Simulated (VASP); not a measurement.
A run of VASP 6.6.1:

File INCAR:

```
PREC = Accurate
ENCUT = 520
EDIFF = 1E-7
ISMEAR = 0
SIGMA = 0.05
LREAL = F
LASPH = T
NELM = 80
ALGO = Normal
ISIF = 2
LWAVE = F
LCHARG = F
NBANDS = 20
```

KPOINTS

```
Automatic mesh
0
Gamma
  12 12 12
```

The input POSCAR:

```
SnO2
1.0
    1.6039156916      0.9538017910      4.0813809037
   -1.6039156916      0.9538017910      4.0813809037
    0.0000000000     -1.9076035820      4.0813809037
Sn O
1 2
Direct
    0.5000000000      0.5000000000      0.5000000000
    0.2451905456      0.2451905456      0.2451905456
    0.7548094544      0.7548094544      0.7548094544
```

Potentials or basis: VASP PAW LDA potentials, release 64 (Sn_d, O).

Run with:

```bash
$ cat potpaw_LDA.64/Sn_d/POTCAR potpaw_LDA.64/O/POTCAR > POTCAR
$ mpirun -np 1 vasp_std > vasp.out
```

Hardware: 1 thread of Intel Xeon 8259CL, on a shared host.

Task: Estimate the wall time of this run.

Result: Wall time 14 min on 1 thread of Intel Xeon 8259CL, on a shared host, peak memory 0.43 GiB. Counts: scf iterations 13, k points 476.
